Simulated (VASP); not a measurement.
Wanted: the native input for a VASP 6.6.1 run.

```
Task                   : single point
Functional             : PBE
Potentials or basis    : VASP PAW PBE potentials, release 64 (Si, Sn_d)
Cutoff                 : 500 eV
k mesh                 : 4 × 4 × 3
Occupations            : gaussian, width 0.2 eV
Spin                   : no spin polarisation
Dipole correction      : no
Further INCAR settings : ALGO = Normal; EDIFF = 1e-06; NBANDS = 28
```

The structure of Si3Sn2 lies in POSCAR:

```
Si3Sn2
1.0
    3.9138168103      0.0000000000      0.0000000000
    0.0000000000      4.1152876715      0.0000000000
    0.0000000000      0.0000000000      6.7315800745
Si Sn
3 2
Direct
    0.5000000000      0.0000000000      0.8030459648
    0.5000000000      0.0000000000      0.1620273418
    0.0000000000      0.0000000000      0.3765396889
    0.0000000000      0.5000000000     -0.0237008079
    0.5000000000      0.5000000000      0.5100878023
```

The cell was generated, and may not be a known phase.

One way to write it, as run:

INCAR

```
ALGO     = Normal         # electronic algorithm
EDIFF    = 1E-6           # SCF threshold, eV
ENCUT    = 500            # plane-wave cutoff, eV
GGA      = PE             # functional
GGA_COMPAT= False        
ISIF     = 2              # what is computed and relaxed
ISMEAR   = 0              # smearing method
LASPH    = True           # aspherical terms in the spheres
LCHARG   = False          # write CHGCAR
LREAL    = False          # projectors in reciprocal space
LWAVE    = False          # write WAVECAR
NBANDS   = 28             # bands
NELM     = 120            # most SCF steps
PREC     = Accurate       # precision mode
SIGMA    = 0.2            # smearing width, eV
```

KPOINTS

```
k-points
0
Gamma
  4 4 3
```

Potentials or basis: VASP PAW PBE potentials, release 64 (Si, Sn_d).

Launch:

```console
$ cat potpaw_PBE.64/Si/POTCAR potpaw_PBE.64/Sn_d/POTCAR > POTCAR
$ mpirun -np 1 vasp_std > vasp.out
```

It gave:

| Quantity | Value |
| --- | --- |
| Pressure | -0.1 GPa |
| Largest force | 0.016 eV/Å |
| Band gap on the k mesh | zero (bands 20 and 21 overlap by 3.23 eV) |

Caveat: the k points lie up to 0.40 Å⁻¹ apart, too coarse for converged energies and pressures of a metal; spin-orbit coupling is left out, which moves the levels of the heavy elements.

It took 94 s on 1 thread of Intel Xeon 8481C (shared host), peak memory 0.21 GiB.
